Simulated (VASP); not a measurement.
# Si2Mo in VASP: single point with PBEsol

Aim: the single point of Si2Mo with PBEsol.

Everything below comes from runs of VASP 6.6.1. Logs are shortened: lines on timing, memory, paths and dates and some standing lists are left out, and cuts for length are marked.

## 1. The cell of the first run

The cell holds a slab with vacuum, 6 atoms: a = 3.192 Å, b = 3.192 Å, c = 24.774 Å, α = 90.00°, β = 90.00°, γ = 90.00°.

## 2. Single point, PBEsol

INCAR

```
SYSTEM = Si2Mo
ALGO = Normal ; DIPOL = 0.5 0.5 0.370
EDIFF = 1E-6 ; ENCUT = 400
GGA = PS ; GGA_COMPAT = .FALSE.
IDIPOL = 3 ; ISIF = 2
ISMEAR = 1 ; LASPH = .TRUE.
LCHARG = .FALSE. ; LDIPOL = .TRUE.
LREAL = .FALSE. ; LWAVE = .FALSE.
NBANDS = 31 ; NELM = 120
NELMDL = -8 ; PREC = Accurate
SIGMA = 0.1
```

KPOINTS

```
k-points
0
G
  10 10 1
  0 0 0
```

POSCAR

```
Si2Mo
1.0
    3.1917956153      0.0000000000      0.0000000000
    0.0000000000      3.1917956153      0.0000000000
    0.0000000000      0.0000000000     24.7743344361
Si Mo
4 2
Direct
    0.0000000000      0.0000000000      0.2421861227
    0.0000000000      1.0000000000      0.3428395639
    0.5000000000      0.5000000000      0.3953354162
    0.5000000000      0.5000000000      0.5040557929
    0.5000000000      0.5000000000      0.2894612888
    0.0000000000      0.0000000000      0.4467058626
```

Potentials or basis: VASP PAW PBE potentials, release 64 (Si, Mo_sv).

Run with:

```bash
> cat potpaw_PBE.64/Si/POTCAR potpaw_PBE.64/Mo_sv/POTCAR > POTCAR
> mpirun -np 1 vasp_std > vasp.out
```

OUTCAR:

```text
SYSTEM = Si2Mo
   EDIFF = 1E-6
   ENCUT = 400
   GGA = PS
   ISIF = 2
   ISMEAR = 1
   LASPH = .TRUE.
   LREAL = .FALSE.
   NELM = 120
   NELMDL = -8
   PREC = Accurate

 ion  position               nearest neighbor table
   1  0.000  0.000  0.242-   2 2.49   5 2.54   5 2.54   5 2.54   5 2.54
   2  0.000  0.000  0.343-   1 2.49   6 2.57   3 2.60   3 2.60   3 2.60   3 2.60   5 2.62   5 2.62
                             5 2.62   5 2.62
   3  0.500  0.500  0.395-   6 2.59   6 2.59   6 2.59   6 2.59   2 2.60   2 2.60   2 2.60   2 2.60
                             5 2.62   4 2.69
   4  0.500  0.500  0.504-   6 2.67   6 2.67   6 2.67   6 2.67   3 2.69
   5  0.500  0.500  0.289-   1 2.54   1 2.54   1 2.54   1 2.54   2 2.62   2 2.62   2 2.62   2 2.62
                             3 2.62
   6  0.000  0.000  0.447-   2 2.57   3 2.59   3 2.59   3 2.59   3 2.59   4 2.67   4 2.67   4 2.67
                             4 2.67

  LATTYP: Found a simple tetragonal cell.
 ALAT       =     3.1917956153
 C/A-ratio  =     7.7618799642

  Lattice vectors:

 A1 = (   3.1917956153,   0.0000000000,   0.0000000000)
 A2 = (   0.0000000000,   3.1917956153,   0.0000000000)
 A3 = (   0.0000000000,   0.0000000000,  24.7743344361)

Analysis of symmetry for initial positions (statically):
=====================================================================
 Subroutine PRICEL returns:
 Original cell was already a primitive cell.

 Routine SETGRP: Setting up the symmetry group for a
 simple tetragonal supercell.

 Subroutine GETGRP returns: Found  8 space group operations
 (whereof  8 operations were pure point group operations)
 out of a pool of 16 trial point group operations.

The static configuration has the point symmetry C_4v.

Analysis of symmetry for dynamics (positions and initial velocities):
=====================================================================
 Subroutine PRICEL returns:
 Original cell was already a primitive cell.

 Routine SETGRP: Setting up the symmetry group for a
 simple tetragonal supercell.

 Subroutine GETGRP returns: Found  8 space group operations
 (whereof  8 operations were pure point group operations)
 out of a pool of 16 trial point group operations.

The dynamic configuration has the point symmetry C_4v.

 Subroutine INISYM returns: Found  8 space group operations
 (whereof  8 operations are pure point group operations),
 and found     1 'primitive' translations

----------------------------------------------------------------------------------------

[... 108 lines left out ...]
   NUPDOWN=      -1.0000    fix difference up-down
   EMIN   =  10.00;   EMAX   =-10.00  energy-range for DOS
   EFERMI =   0.00;   METHOD = LEGACY
   ISMEAR =     1;   SIGMA  =   0.10  broadening in eV -4-tet -1-fermi 0-gaus
   EFERMI_NEDOS =   21; number of points for ismear=-14 and -15
   IALGO  =     38    algorithm
   IMIX   =      4    mixing-type and parameters
     AMIX     =   0.40;   BMIX     =  1.00
     AMIX_MAG =   1.60;   BMIX_MAG =  1.00
  volume/ion in A,a.u.               =      42.06       283.87
  Fermi-wavevector in a.u.,A,eV,Ry     =   0.914538  1.728226 11.379633  0.836379
  Thomas-Fermi vector in A             =   2.039176
   LORBIT       =      0    0 simple, 1 ext, 2 COOP (PROOUT), +10 PAW based schemes
   GGA     = PS    functional components
   LHFCALC =     F    Hartree Fock is set to
   AEXX    =    0.0000 exact exchange contribution
   IVDW    =     0    specifies the selected vdW correction
   LEPSILON=     F    determine dielectric tensor
   LRPA    =     F    only Hartree local field effects (RPA)
 non-spin polarized calculation
 Methfessel and Paxton  Order N= 1 SIGMA  =   0.10
  energy-cutoff  :      400.00
  volume of cell :      252.39
 maximum number of plane-waves:      4641
 NGX is ok and might be reduce to    24
   NGX = 11   NGY = 11   NGZ = 81

 dipolmoment           0.000000      0.000000     -0.035167 electrons x Angstroem

 number of electron      44.0000007 magnetization

 dipolmoment           0.000000      0.000000      0.014941 electrons x Angstroem

 Free energy of the ion-electron system (eV)
  ---------------------------------------------------
  ext. energy  EPLUGINS =         0.00000000
  ---------------------------------------------------
  free energy    TOTEN  =       -46.72974767 eV

  energy without entropy =      -46.73243259  energy(sigma->0) =      -46.73064265

 E-fermi :   0.7524     XC(G=0):  -4.8343

 val. band max:        0.6883260308   @ k =   0.4000   0.0000   0.0000
 cond. band min:       0.7592829635   @ k =   0.5000   0.1000   0.0000
 fundamental gap:      0.0709569327
 Fermi energy:         0.7524157496

 k-point     1 :       0.0000    0.0000    0.0000
  band No.  band energies     occupation
      1     -59.6541      2.00000
      2     -59.6004      2.00000
      3     -33.8222      2.00000
      4     -33.8049      2.00000
      5     -33.7831      2.00000
      6     -33.7831      2.00000
[... 703 lines left out ...]
     30       4.9983      0.00000
     31       5.1861      0.00000

------------------------ aborting loop because EDIFF is reached ----------------------------------------

 vacuum level on the upper side and lower side of the slab       (xc-potential included)        -0.021        -0.278

  FORCE on cell =-STRESS in cart. coord.  units (eV):
  Direction    XX          YY          ZZ          XY          YZ          ZX
  --------------------------------------------------------------------------------------
  -------------------------------------------------------------------------------------
  Total       -1.6850467     -1.6850467     -3.6115559      0.0000000      0.0000000      0.0000000
  in kB      -10.6967139    -10.6967139    -22.9262371      0.0000000      0.0000000      0.0000000
  external PRESSURE =     -14.7732216 kB  Pullay stress =       0.0000000 kB

 VOLUME and BASIS-vectors are now :
 -----------------------------------------------------------------------------
  energy-cutoff  :      400.00
  volume of cell :      252.39
      direct lattice vectors                 reciprocal lattice vectors
     3.191795615  0.000000000  0.000000000     0.313303269  0.000000000  0.000000000
     0.000000000  3.191795615  0.000000000     0.000000000  0.313303269  0.000000000
     0.000000000  0.000000000 24.774334436     0.000000000  0.000000000  0.040364354

 POSITION                                       TOTAL-FORCE (eV/Angst)
 -----------------------------------------------------------------------------------
      0.00000      0.00000      6.00000         0.000000      0.000000     -0.071034
      0.00000      0.00000      8.49362        -0.000000      0.000000      0.175717
      1.59590      1.59590      9.79417        -0.000000      0.000000      0.396140
      1.59590      1.59590     12.48765        -0.000000     -0.000000     -1.176352
      1.59590      1.59590      7.17121        -0.000000      0.000000      0.294018
      0.00000      0.00000     11.06684         0.000000      0.000000      0.381511
 -----------------------------------------------------------------------------------
    total drift:                                0.000000      0.000000      0.000254

  FREE ENERGIE OF THE ION-ELECTRON SYSTEM (eV)
  ---------------------------------------------------
  free  energy   TOTEN  =       -46.7297476735 eV

  energy  without entropy=      -46.7324325927  energy(sigma->0) =      -46.73064265

 vacuum level on the upper side and lower side of the slab         5.334         5.072
```

It took 4.3 min on 1 thread of Intel Xeon 8481C, shared host; peak memory 0.33 GiB.

What came out:

```yaml
Free_energy: -46.7297 eV
Largest_force: 1.176 eV/Å
Band_gap_on_the_k_mesh: zero (bands 22 and 23 overlap by 0.64 eV)
```

Forces in eV/Å, atoms in the order of the input:
```
Si   0.000  0.000 -0.071
Si   0.000  0.000  0.176
Si   0.000  0.000  0.396
Si   0.000  0.000 -1.176
Mo   0.000  0.000  0.294
Mo   0.000  0.000  0.382
```

Caveat: the PAW data sets were made with another functional, which shifts forces and pressure a little.

The gap in the log of VASP goes by the Fermi energy; the results here count the filled bands.